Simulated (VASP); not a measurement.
**BiTe: single point with PBE**

BiTe:

```
Bi Te
1.0
     4.27204    0.00000    0.00000
    -2.13602    3.69970    0.00000
     0.00000    0.00000    8.73667
Bi Te
2 2
Direct
  0.33333 0.66667 0.25000
  0.66667 0.33333 0.75000
  0.00000 0.00000 0.00000
  0.00000 0.00000 0.50000
```

```
Program             : VASP 6.6.1
Task                : single point
Functional          : PBE
Potentials or basis : VASP PAW PBE potentials, release 64 (Bi_d, Te)
Cutoff              : 520 eV
k mesh              : 8 × 8 × 6
Occupations         : gaussian, width 0.05 eV
Spin                : no spin polarisation
```

```
Pressure               : -1.6 GPa
Band gap on the k mesh : zero (bands 21 and 22 overlap by 2.38 eV)
```

Levels at points of the mesh, in eV from the Fermi level:
```tsv
k point	band 18	band 19	band 20	band 21	band 22	band 23	band 24	band 25
(0.00, 0.00, 0.00)	-1.13	-0.81	-0.81	0.30	0.38	0.38	1.95	1.95
(0.50, 0.00, 0.00)	-1.91	-1.67	-1.66	-1.50	-0.75	-0.33	2.23	2.95
(0.00, 0.00, 0.50)	-1.35	-1.35	-1.35	1.22	1.22	1.22	1.22	1.82
(0.50, 0.00, 0.50)	-3.59	-2.52	-2.52	0.68	0.68	1.40	1.40	1.73
```

Run time: 2.1 min on 1 thread of Intel(R) Xeon(R) Platinum 8559C (Emerald Rapids) (shared host), peak memory 0.31 GiB.

Caveat: spin-orbit coupling is left out, which moves the levels of the heavy elements.
